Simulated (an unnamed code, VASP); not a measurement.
# Two plane-wave programs on Si

Contents of INCAR:

```
SYSTEM = Si
PREC = Accurate ; ENCUT = 520
EDIFF = 1E-7 ; ISMEAR = 0
SIGMA = 0.05 ; LREAL = .False.
LASPH = .True. ; NELM = 80
ALGO = Normal ; ISIF = 2
LWAVE = .False. ; LCHARG = .False.
GGA = PE ; NBANDS = 16
```

KPOINTS

```
regular mesh
0
Gamma
  10 10 10
  0 0 0
```

The input POSCAR:

```
Si
1.0
   -3.8976044477      3.8976044477      1.9304179815
    3.8976044477     -3.8976044477      1.9304179815
    3.5463182099      3.5463182099     -1.9304179815
Si
4
Direct
    0.1786105079      0.1786105079      0.3572210158
    0.8213894921      0.8213894921      0.6427789842
    0.1786105079      0.8213894921      0.0000000000
    0.8213894921      0.1786105079      0.0000000000
```

Input for the unnamed code:

```yaml
crystal:
  lattice:
    - [-3.8976044477, 3.8976044477, 1.9304179815]
    - [3.8976044477, -3.8976044477, 1.9304179815]
    - [3.5463182099, 3.5463182099, -1.9304179815]
  atoms:
    - { symbol: Si, position: [0.1786105079, 0.1786105079, 0.3572210158] }
    - { symbol: Si, position: [0.8213894921, 0.8213894921, 0.6427789842] }
    - { symbol: Si, position: [0.1786105079, 0.8213894921, 0.0] }
    - { symbol: Si, position: [0.8213894921, 0.1786105079, 0.0] }
basis:
  ecutwfc: 420
kpoints:
  mp_grid: { grid: [10, 10, 10] }
hamiltonian:
  xc: pbe
  pseudopotentials: { kind: paw, paw: { folder: soft_1 } }
scf:
  occupations: { method: gaussian, width: 0.05 }
output:
  forces: true
  stress: true
  eigenvalues: true
```

Change from the starting cell: engineering shear strain xy -0.1050, equal normal strain along x and y +0.1125.

Alike in both runs: task single point; functional PBE; k mesh 10 × 10 × 10; occupations gaussian, width 0.05 eV; no spin polarisation.

|  | VASP | unnamed code |
| --- | --- | --- |
| version | VASP 6.6.1 | unnamed code |
| potentials or method | VASP PAW PBE potentials, release 64 (Si) | scalar-relativistic, plane waves, PAW |
| plane-wave cutoff (eV) | 520 | 420 |
| valence electrons in the cell | 16 | 16 |

The unnamed code gave:

* gap on the k mesh at the Fermi level (eV): none
* pressure (GPa): -10.0
* traceless stress, the component that is largest in VASP (GPa): 7.10
* rms of the force components (eV/Å): 0.278

Question: Which values does VASP return?

Answer: gap on the k mesh at the Fermi level (eV): none; pressure (GPa): -10.0; traceless stress, the component that is largest in VASP (GPa): 7.12; rms of the force components (eV/Å): 0.277.

Atom by atom the forces differ by 0.001 eV/Å (rms over components). A gap of «none» marks a metal or a gap that the smearing closes.

Run times:

- unnamed code: 12 s of wall time on 1 thread of an AMD EPYC 7R43 (Zen 3), started by `dft run input.yaml --threads 1 --pin off --max-ram 2048MiB --backend cpu --events-out ev --progress --plain --runs-dir out`.

Each time is that of a single run on a host shared with other jobs, which can slow it. A run may also have computed things that aren't shown. The unnamed code was a development build.
